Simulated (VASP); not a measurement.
Write the native input for VASP 6.6.1 that does the following.

```
Task                   : relaxation of cell and atoms
Functional             : PBE
Potentials or basis    : VASP PAW PBE potentials, release 64 (B, N)
Cutoff                 : 600 eV
k mesh                 : 12 × 12 × 6
Occupations            : gaussian, width 0.02 eV
Spin                   : no spin polarisation
Dipole correction      : no
Further INCAR settings : ALGO = Normal; EDIFF = 1e-07; IBRION = 2; EDIFFG = -0.002; NSW = 100; ISIF = 3
```

The structure of BN lies in POSCAR:

```
BN
1.0
    2.5540685059      0.0000000000      0.0000000000
   -1.2770342530      2.2118882091      0.0000000000
    0.0000000000      0.0000000000      4.2252956143
B N
2 2
Direct
    0.6666666667      0.3333333333      0.0001284386
    0.3333333333      0.6666666667      0.5001284386
    0.6666666667      0.3333333333      0.3748715614
    0.3333333333      0.6666666667      0.8748715614
```

These files were run (other wordings do the same):

INCAR

```
ALGO = Normal
EDIFF = 1E-7
EDIFFG = -0.002
ENCUT = 600
GGA = PE
GGA_COMPAT = False
IBRION = 2
ISIF = 3
ISMEAR = 0
LASPH = True
LCHARG = False
LREAL = False
LWAVE = False
NELM = 120
NELMIN = 4
NSW = 100
PREC = Accurate
SIGMA = 0.02
```

KPOINTS

```
k-points
0
Gamma
  12 12 6
```

Potentials or basis: VASP PAW PBE potentials, release 64 (B, N).

Run with:

```bash
$ cat potpaw_PBE.64/B/POTCAR potpaw_PBE.64/N/POTCAR > POTCAR
$ mpirun -np 1 vasp_std > vasp.out
```

It gave:

```
Energy gained by relaxing : 0.0 meV/atom
Ionic steps               : 3
Pressure after relaxing   : 0.0 GPa
Band gap on the k mesh    : 5.21 eV (least direct gap 8.24 eV)
```

It took 37 s on 1 thread of Intel(R) Xeon(R) Processor (Emerald Rapids), on a shared host, peak memory 0.15 GiB.
